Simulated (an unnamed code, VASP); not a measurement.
CdS: VASP beside the unnamed code

POSCAR

```
CdS
1.0
    0.0000000000      2.7267765870      2.7267765870
    2.7267765870      0.0000000000      2.7267765870
    2.7267765870      2.7267765870      0.0000000000
Cd S
1 1
Direct
    0.0000000000      0.0000000000      0.0000000000
    0.5000000000      0.5000000000      0.5000000000
```

INCAR.step1

```
SYSTEM = CdS
ALGO = Normal
EDIFF = 1E-5
ENCUT = 520
GGA = PE
ISIF = 2
ISMEAR = 0
LASPH = .True.
LCHARG = .False.
LREAL = .False.
LWAVE = .True.
NBANDS = 16
NELM = 80
PREC = Accurate
SIGMA = 0.01
```

File INCAR.step2:

```
SYSTEM = CdS
AEXX = 0.25
ALGO = Normal
EDIFF = 1E-7
ENCUT = 520
GGA = PE
ISIF = 2
ISMEAR = 0
ISTART = 1
LASPH = .True.
LCHARG = .False.
LHFCALC = .True.
LREAL = .False.
LWAVE = .False.
NBANDS = 16
NELM = 80
PREC = Accurate
PRECFOCK = Normal
SIGMA = 0.01
```

KPOINTS

```
k-points
0
Gamma
  6 6 6
  0 0 0
```

Input for the unnamed code:

```yaml
crystal:
  lattice:
    - [0.0, 2.726776587, 2.726776587]
    - [2.726776587, 0.0, 2.726776587]
    - [2.726776587, 2.726776587, 0.0]
  atoms:
    - { symbol: Cd, position: [0.0, 0.0, 0.0] }
    - { symbol: S, position: [0.5, 0.5, 0.5] }
kpoints:
  mp_grid: { grid: [6, 6, 6] }
  band_path:
    path:
      - [0.0, 0.0, 0.0]
      - [0.5, 0.0, 0.5]
      - [0.625, 0.25, 0.625]
      - [0.375, 0.375, 0.75]
      - [0.5, 0.5, 0.5]
      - [0.5, 0.25, 0.75]
      - [0.0, 0.0, 0.5]
      - [0.0, 0.5, 0.5]
    npoints: 1
hamiltonian:
  xc: pbe0
scf:
  occupations: { method: fixed }
  n_extra_bands: 4
output:
  forces: true
  stress: true
  eigenvalues: true
```

Alike in both runs: task single point; functional PBE0; k mesh 6 × 6 × 6; no spin polarisation.

```csv
,VASP,unnamed code
version,VASP 6.6.1,unnamed code
potentials or method,"VASP PAW PBE potentials, release 64 (Cd, S)","plane waves, PAW"
plane-wave cutoff (eV),520,420
occupations,"gaussian, width 0.01 eV",fixed
valence electrons in the cell,18,26
```

```tsv
	VASP	unnamed code	unnamed code less VASP
gap on the k mesh at the Fermi level (eV)	1.91	1.91	-0.002
pressure (GPa)	0.2	-0.1	-0.36
```

VASP's potentials hold 18 valence electrons a cell and the unnamed code's 26, so a difference there can come from the potentials and not from the codes. The unnamed code's warnings: stress exchange threshold loose, stress scf threshold loose.

Time and hardware:

|  | VASP | unnamed code |
| --- | --- | --- |
| wall time | not given | 42 s |
| run on | 1 core | 2 threads |
| processor | AMD EPYC 7R13 (Zen 3) | Arm Neoverse V1 |
| launch command | `mpirun -np 1 vasp_std > vasp.out` | `dft run input.yaml --threads 2 --pin off --max-ram 2211MiB --backend cpu --events-out ev --progress --plain --runs-dir out` |

Each time is that of a single run on a shared host, so it is rough. A time includes anything else that the run computed. The unnamed code was a development build. These times show the scale of the cost.
